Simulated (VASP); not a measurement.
# BaZnAsF (P4/nmm) in VASP: single point with LDA

Aim: the single point of BaZnAsF with LDA.

Program: VASP 6.6.1. These are calculated values, not measurements. Logs are shortened: lines on timing, memory, paths and dates and some standing lists are left out, and cuts for length are marked.

**1. The cell of the first run**

Symmetry: P4/nmm, No. 129, tetragonal system. Conventional cell: a = 4.299 Å, b = 4.299 Å, c = 9.622 Å, α = 90.00°, β = 90.00°, γ = 90.00°. Ba (site symmetry 4mm) has 4 F at 2.67 Å and 4 As at 3.49 Å within 3.5 Å. Within 3.5 Å of Zn (site symmetry -4m2) lie 4 As at 2.63 Å and 4 Zn at 3.04 Å. Within 3.5 Å of As (site symmetry 4mm) lie 4 Zn at 2.63 Å and 4 Ba at 3.49 Å. Within 3.5 Å of F (site symmetry -4m2) lie 4 Ba at 2.67 Å and 4 F at 3.04 Å.

**2. Single point, LDA**

Input file INCAR:

```
SYSTEM = BaZnAsF
PREC = Accurate
ENCUT = 700
EDIFF = 1E-6
ISMEAR = 0
SIGMA = 0.01
LREAL = .FALSE.
LASPH = .TRUE.
NELM = 120
ALGO = Normal
ISIF = 2
LWAVE = .FALSE.
LCHARG = .FALSE.
NBANDS = 54
GGA_COMPAT = .FALSE.
```

Input file KPOINTS:

```
Automatic mesh
0
G
  6 6 3
  0 0 0
```

Input file POSCAR:

```
BaZnAsF
1.0
    4.2992300000      0.0000000000      0.0000000000
    0.0000000000      4.2992300000      0.0000000000
    0.0000000000      0.0000000000      9.6216900000
Ba Zn As F
2 2 2 2
Direct
    0.0000000000      0.5000000000      0.8354900000
    0.5000000000      0.0000000000      0.1645100000
    0.5000000000      0.5000000000      0.5000000000
    0.0000000000      0.0000000000      0.5000000000
    0.0000000000      0.5000000000      0.3433900000
    0.5000000000      0.0000000000      0.6566100000
    0.5000000000      0.5000000000      0.0000000000
    0.0000000000      0.0000000000      0.0000000000
```

Potentials or basis: VASP PAW LDA potentials, release 64 (Ba_sv, Zn, As_d, F).

Run with:

```sh
$ cat potpaw_LDA.64/Ba_sv/POTCAR potpaw_LDA.64/Zn/POTCAR potpaw_LDA.64/As_d/POTCAR potpaw_LDA.64/F/POTCAR > POTCAR
$ mpirun -np 1 vasp_std > vasp.out
```

OUTCAR:

```text
SYSTEM = BaZnAsF
   PREC = Accurate
   ENCUT = 700
   EDIFF = 1E-6
   ISMEAR = 0
   LREAL = .FALSE.
   LASPH = .TRUE.
   NELM = 120
   ISIF = 2

 ion  position               nearest neighbor table
   1  0.000  0.500  0.835-   7 2.67   8 2.67   8 2.67   7 2.67   6 3.49   6 3.49   6 3.49   6 3.49
                             3 3.88   4 3.88   4 3.88   3 3.88   2 4.39   2 4.39   2 4.39   2 4.39
   2  0.500  0.000  0.165-   7 2.67   8 2.67   7 2.67   8 2.67   5 3.49   5 3.49   5 3.49   5 3.49
                             4 3.88   3 3.88   4 3.88   3 3.88   1 4.39   1 4.39   1 4.39   1 4.39
   3  0.500  0.500  0.500-   5 2.63   6 2.63   6 2.63   5 2.63   4 3.04   4 3.04   4 3.04   4 3.04
                             1 3.88   2 3.88   2 3.88   1 3.88
   4  0.000  0.000  0.500-   5 2.63   6 2.63   5 2.63   6 2.63   3 3.04   3 3.04   3 3.04   3 3.04
                             2 3.88   1 3.88   2 3.88   1 3.88
   5  0.000  0.500  0.343-   3 2.63   4 2.63   4 2.63   3 2.63   2 3.49   2 3.49   2 3.49   2 3.49

   6  0.500  0.000  0.657-   3 2.63   4 2.63   3 2.63   4 2.63   1 3.49   1 3.49   1 3.49   1 3.49

   7  0.500  0.500  0.000-   1 2.67   2 2.67   2 2.67   1 2.67
   8  0.000  0.000  0.000-   1 2.67   2 2.67   1 2.67   2 2.67

  LATTYP: Found a simple tetragonal cell.
 ALAT       =     4.2992300000
 C/A-ratio  =     2.2380030843

  Lattice vectors:

 A1 = (   4.2992300000,   0.0000000000,   0.0000000000)
 A2 = (   0.0000000000,   4.2992300000,   0.0000000000)
 A3 = (   0.0000000000,   0.0000000000,   9.6216900000)

Analysis of symmetry for initial positions (statically):
=====================================================================
 Subroutine PRICEL returns:
 Original cell was already a primitive cell.

 Routine SETGRP: Setting up the symmetry group for a
 simple tetragonal supercell.

 Subroutine GETGRP returns: Found 16 space group operations
 (whereof  8 operations were pure point group operations)
 out of a pool of 16 trial point group operations.

The static configuration has the point symmetry D_2d.
 The point group associated with its full space group is D_4h.

Analysis of symmetry for dynamics (positions and initial velocities):
=====================================================================
 Subroutine PRICEL returns:
 Original cell was already a primitive cell.

 Routine SETGRP: Setting up the symmetry group for a
 simple tetragonal supercell.

 Subroutine GETGRP returns: Found 16 space group operations
 (whereof  8 operations were pure point group operations)
 out of a pool of 16 trial point group operations.

The dynamic configuration has the point symmetry D_2d.
 The point group associated with its full space group is D_4h.

 Subroutine INISYM returns: Found 16 space group operations
 (whereof  8 operations are pure point group operations),
 and found     1 'primitive' translations

----------------------------------------------------------------------------------------

                                     Primitive cell

  volume of cell :     177.8413

  direct lattice vectors                    reciprocal lattice vectors
     4.299230000  0.000000000  0.000000000     0.232599791  0.000000000  0.000000000
     0.000000000  4.299230000  0.000000000     0.000000000  0.232599791  0.000000000
     0.000000000  0.000000000  9.621690000     0.000000000  0.000000000  0.103931846

  length of vectors
     4.299230000  4.299230000  9.621690000     0.232599791  0.232599791  0.103931846

  position of ions in fractional coordinates (direct lattice)
     0.000000000  0.500000000  0.835490000
     0.500000000  0.000000000  0.164510000
     0.500000000  0.500000000  0.500000000
     0.000000000  0.000000000  0.500000000
     0.000000000  0.500000000  0.343390000
     0.500000000  0.000000000  0.656610000
     0.500000000  0.500000000  0.000000000
     0.000000000  0.000000000  0.000000000

  ion indices of the primitive-cell ions
   primitive index   ion index
                 1           1
                 2           2
                 3           3
                 4           4
                 5           5
                 6           6
                 7           7
                 8           8

----------------------------------------------------------------------------------------

 KPOINTS: Automatic mesh

Automatic generation of k-mesh.
 Grid dimensions read from file:
 generate k-points for:    6    6    3

 Generating k-lattice:

  Cartesian coordinates                     Fractional coordinates (reciprocal lattice)
     0.038766632  0.000000000  0.000000000     0.166666667  0.000000000  0.000000000
     0.000000000  0.038766632  0.000000000     0.000000000  0.166666667  0.000000000
     0.000000000  0.000000000  0.034643949     0.000000000  0.000000000  0.333333333

  Length of vectors
     0.038766632  0.038766632  0.034643949

  Shift w.r.t. Gamma in fractional coordinates (k-lattice)
     0.000000000  0.000000000  0.000000000

 Subroutine IBZKPT returns following result:
 ===========================================

 Found     20 irreducible k-points:

 Following reciprocal coordinates:
            Coordinates               Weight
  0.000000  0.000000  0.000000      1.000000
  0.166667  0.000000  0.000000      4.000000
  0.333333  0.000000  0.000000      4.000000
  0.500000  0.000000  0.000000      2.000000
  0.166667  0.166667  0.000000      4.000000
  0.333333  0.166667  0.000000      8.000000
[... 12 lines left out ...]
  0.500000  0.333333  0.333333      8.000000
  0.500000  0.500000  0.333333      2.000000
   k-points           NKPTS =     20   k-points in BZ     NKDIM =     20   number of bands    NBANDS=     54
   number of dos      NEDOS =    301   number of ions     NIONS =      8
   total plane-waves  NPLWV = 134400
   dimension x,y,z NGX =    40 NGY =   40 NGZ =   84
   dimension x,y,z NGXF=    80 NGYF=   80 NGZF=  168
   ions per type =               2   2   2   2
   NGX,Y,Z   is equivalent  to a cutoff of  15.47, 15.47, 14.51 a.u.
   NGXF,Y,Z  is equivalent  to a cutoff of  30.94, 30.94, 29.03 a.u.
 SYSTEM =  BaZnAsF
   PREC   = accura    normal or accurate (medium, high low for compatibility)
   ISTART =      0    job   : 0-new  1-cont  2-samecut
   ICHARG =      2    charge: 1-file 2-atom 10-const
   ISPIN  =      1    spin polarized calculation?
   LNONCOLLINEAR =      F non collinear calculations
   LSORBIT =      F    spin-orbit coupling
   LASPH  =      T    aspherical Exc in radial PAW
   ENCUT  =  700.0 eV  51.45 Ry    7.17 a.u.   9.27  9.27 20.76*2*pi/ulx,y,z
   NELM   =    120;   NELMIN=  2; NELMDL= -5     # of ELM steps
   EDIFF  = 0.1E-05   stopping-criterion for ELM
   LREAL  =      F    real-space projection
   EDIFFG = 0.1E-04   stopping-criterion for IOM
   NSW    =      0    number of steps for IOM
   IBRION =     -1    ionic relax: 0-MD 1-quasi-New 2-CG
   NFREE  =      0    steps in history (QN), initial steepest desc. (CG)
   ISIF   =      2    stress and relaxation
   ISYM   =      2    0-nonsym 1-usesym 2-fastsym
   POTIM  = 0.5000    time-step for ionic-motion
   TEBEG  =    0.0;   TEEND  =   0.0 temperature during run
   PSTRESS=    0.0 pullay stress
   NELECT =      88.0000    total number of electrons
   NUPDOWN=      -1.0000    fix difference up-down
   EMIN   =  10.00;   EMAX   =-10.00  energy-range for DOS
   EFERMI =   0.00;   METHOD = LEGACY
   ISMEAR =     0;   SIGMA  =   0.01  broadening in eV -4-tet -1-fermi 0-gaus
   EFERMI_NEDOS =   21; number of points for ismear=-14 and -15
   IALGO  =     38    algorithm
   IMIX   =      4    mixing-type and parameters
     AMIX     =   0.40;   BMIX     =  1.00
     AMIX_MAG =   1.60;   BMIX_MAG =  1.00
  volume/ion in A,a.u.               =      22.23       150.02
  Fermi-wavevector in a.u.,A,eV,Ry     =   1.294866  2.446942 22.812587  1.676678
  Thomas-Fermi vector in A             =   2.426422
   LORBIT       =      0    0 simple, 1 ext, 2 COOP (PROOUT), +10 PAW based schemes
   GGA     = CA    functional components
   LHFCALC =     F    Hartree Fock is set to
   AEXX    =    0.0000 exact exchange contribution
   IVDW    =     0    specifies the selected vdW correction
   LEPSILON=     F    determine dielectric tensor
   LRPA    =     F    only Hartree local field effects (RPA)
 non-spin polarized calculation
 Gauss-broadening in eV      SIGMA  =   0.01
  energy-cutoff  :      700.00
  volume of cell :      177.84
 maximum number of plane-waves:      7541
 NGX is ok and might be reduce to    40

 number of electron      87.9999994 magnetization

 Free energy of the ion-electron system (eV)
  ---------------------------------------------------
  ext. energy  EPLUGINS =         0.00000000
  ---------------------------------------------------
  free energy    TOTEN  =       -38.70160278 eV

  energy without entropy =      -38.70160278  energy(sigma->0) =      -38.70160278

 E-fermi :   2.2393     XC(G=0): -10.0711

 val. band max:        2.1964327799   @ k =   0.0000   0.0000   0.0000
 cond. band min:       2.3104522021   @ k =   0.0000   0.0000   0.0000
 fundamental gap:      0.1140194222
 Fermi energy:         2.2392877840

 k-point     1 :       0.0000    0.0000    0.0000
  band No.  band energies     occupation
      1     -32.5614      2.00000
      2     -32.5611      2.00000
      3     -32.5582      2.00000
      4     -32.5580      2.00000
      5     -32.5539      2.00000
      6     -32.5539      2.00000
[... 46 lines left out ...]
     53       7.2263      0.00000
     54       7.2328      0.00000

 k-point     2 :       0.1667    0.0000    0.0000
  band No.  band energies     occupation
      1     -32.5612      2.00000
      2     -32.5611      2.00000
      3     -32.5582      2.00000
      4     -32.5581      2.00000
      5     -32.5539      2.00000
      6     -32.5538      2.00000
[... 46 lines left out ...]
     53       6.7510      0.00000
     54       6.8050      0.00000

 k-point     3 :       0.3333    0.0000    0.0000
  band No.  band energies     occupation
      1     -32.5610      2.00000
      2     -32.5609      2.00000
      3     -32.5583      2.00000
      4     -32.5582      2.00000
      5     -32.5539      2.00000
      6     -32.5538      2.00000
[... 46 lines left out ...]
     53       6.8288      0.00000
     54       7.2002      0.00000
[... 856 lines left out ...]
 k-point    19 :       0.5000    0.3333    0.3333
  band No.  band energies     occupation
      1     -32.5605      2.00000
      2     -32.5605      2.00000
      3     -32.5584      2.00000
      4     -32.5584      2.00000
      5     -32.5541      2.00000
      6     -32.5541      2.00000
[... 46 lines left out ...]
     53       8.1402      0.00000
     54       8.1707      0.00000

 k-point    20 :       0.5000    0.5000    0.3333
  band No.  band energies     occupation
      1     -32.5604      2.00000
      2     -32.5604      2.00000
      3     -32.5584      2.00000
      4     -32.5584      2.00000
      5     -32.5541      2.00000
      6     -32.5541      2.00000
[... 46 lines left out ...]
     53       8.9051      0.00000
     54       8.9091      0.00000

------------------------ aborting loop because EDIFF is reached ----------------------------------------

  FORCE on cell =-STRESS in cart. coord.  units (eV):
  Direction    XX          YY          ZZ          XY          YZ          ZX
  --------------------------------------------------------------------------------------
  -------------------------------------------------------------------------------------
  Total       -6.3271815     -6.3271815     -5.7677886      0.0000000      0.0000000      0.0000000
  in kB      -57.0017458    -57.0017458    -51.9621598      0.0000000      0.0000000      0.0000000
  external PRESSURE =     -55.3218838 kB  Pullay stress =       0.0000000 kB

 VOLUME and BASIS-vectors are now :
 -----------------------------------------------------------------------------
  energy-cutoff  :      700.00
  volume of cell :      177.84
      direct lattice vectors                 reciprocal lattice vectors
     4.299230000  0.000000000  0.000000000     0.232599791  0.000000000  0.000000000
     0.000000000  4.299230000  0.000000000     0.000000000  0.232599791  0.000000000
     0.000000000  0.000000000  9.621690000     0.000000000  0.000000000  0.103931846

 POSITION                                       TOTAL-FORCE (eV/Angst)
 -----------------------------------------------------------------------------------
      0.00000      2.14961      8.03883        -0.000000      0.000000      0.349640
      2.14961      0.00000      1.58286         0.000000      0.000000     -0.349640
      2.14961      2.14961      4.81084         0.000000      0.000000      0.000000
      0.00000      0.00000      4.81084         0.000000     -0.000000      0.000000
      0.00000      2.14961      3.30399         0.000000      0.000000      0.393616
      2.14961      0.00000      6.31770        -0.000000      0.000000     -0.393616
      2.14961      2.14961      0.00000        -0.000000      0.000000      0.000000
      0.00000      0.00000      0.00000         0.000000      0.000000      0.000000
 -----------------------------------------------------------------------------------
    total drift:                               -0.000000      0.000000     -0.000000

  FREE ENERGIE OF THE ION-ELECTRON SYSTEM (eV)
  ---------------------------------------------------
  free  energy   TOTEN  =       -38.7016027808 eV

  energy  without entropy=      -38.7016027808  energy(sigma->0) =      -38.70160278
```

Run time: 6 min. Hardware: 1 thread of AMD EPYC 7R13 (Zen 3), shared host; peak memory 0.43 GiB.

Results:

* Free energy: -38.7016 eV
* Pressure: -5.5 GPa
* Largest force: 0.394 eV/Å
* Band gap on the k mesh: 0.11 eV

Forces in eV/Å, atoms in the order of the input:
```
Ba   0.000  0.000  0.350
Ba   0.000  0.000 -0.350
Zn   0.000  0.000  0.000
Zn   0.000  0.000  0.000
As   0.000  0.000  0.394
As   0.000  0.000 -0.394
F    0.000  0.000  0.000
F    0.000  0.000  0.000
```

Caveat: the cell stands under tension; semilocal functionals underestimate gaps, and a narrow one can read as zero; spin-orbit coupling is left out, which moves the levels of the heavy elements. A k mesh can miss the band edges.
